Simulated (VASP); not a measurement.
Input of a VASP 6.6.1 run:

File INCAR:

```
SYSTEM = CuSi16
PREC = Accurate
ENCUT = 520
EDIFF = 1E-6
ISMEAR = 0
SIGMA = 0.02
LREAL = .False.
LASPH = .True.
NELM = 120
ALGO = Normal
ISIF = 2
LWAVE = .False.
LCHARG = .True.
GGA = PE
LELF = .True.
LVHAR = .True.
NELECT = 74.0
NBANDS = 52
GGA_COMPAT = .False.
```

KPOINTS

```
regular mesh
0
Gamma
  1 1 1
  0 0 0
```

POSCAR

```
CuSi16
1.0
    0.0000000000      5.4300000000      5.4300000000
    5.4300000000      0.0000000000      5.4300000000
    5.4300000000      5.4300000000      0.0000000000
Si Cu
16 1
Direct
   -0.0042260589     -0.0043310313     -0.0046627072
    0.1202136280      0.1201546961      0.1198569061
   -0.0029453039     -0.0029460405      0.4917412523
    0.1188933702      0.1190401473      0.6223819521
   -0.0031185083      0.4920516575     -0.0031350829
    0.1185844383      0.6227264273      0.1189553407
    0.0043407919      0.4948787293      0.4947093002
    0.1327997238      0.6247726519      0.6245680479
    0.4921147330     -0.0031661142     -0.0031876611
    0.6228368324      0.1185889503      0.1188114180
    0.4947217311      0.0047458564      0.4945368324
    0.6247680479      0.1329021179      0.6244934622
    0.4943283610      0.4943145488      0.0055139963
    0.6245599448      0.6244958564      0.1331021179
    0.5126358195      0.5126947514      0.5127636280
    0.6360062615      0.6364011050      0.6371259669
    0.3883696133      0.3888066298      0.3899099448
```

Potentials or basis: VASP PAW PBE potentials, release 64 (Si, Cu).

Run with:

```console
$ cat potpaw_PBE.64/Si/POTCAR potpaw_PBE.64/Cu/POTCAR > POTCAR
$ mpirun -np 1 vasp_gam > vasp.out
```

What does it give for the largest force?

1.400 eV/Å.

Forces in eV/Å, atoms in the order of the input:
```
Si  -0.607 -0.606 -0.605
Si   0.322  0.324  0.328
Si  -0.132 -0.134 -0.927
Si   0.405  0.404  0.190
Si  -0.129 -0.928 -0.134
Si   0.409  0.194  0.409
Si  -1.258 -0.128 -0.134
Si   0.295  0.633  0.634
Si  -0.928 -0.129 -0.132
Si   0.195  0.411  0.412
Si  -0.127 -1.260 -0.136
Si   0.631  0.296  0.632
Si  -0.130 -0.132 -1.262
Si   0.628  0.628  0.297
Si  -0.571 -0.569 -0.568
Si   0.809  0.809  0.807
Cu   0.187  0.186  0.187
```

Caveat: the k points lie up to 1.00 Å⁻¹ apart, too coarse for converged energies, forces and pressures; the cell carries a net charge on a neutralising background, which shifts energy and pressure.

Time and hardware: the PBE single point behind this (17 atoms in its input) took 48 s of wall time on one MPI rank of Intel Xeon 8481C. The host was shared, so the time is rough.
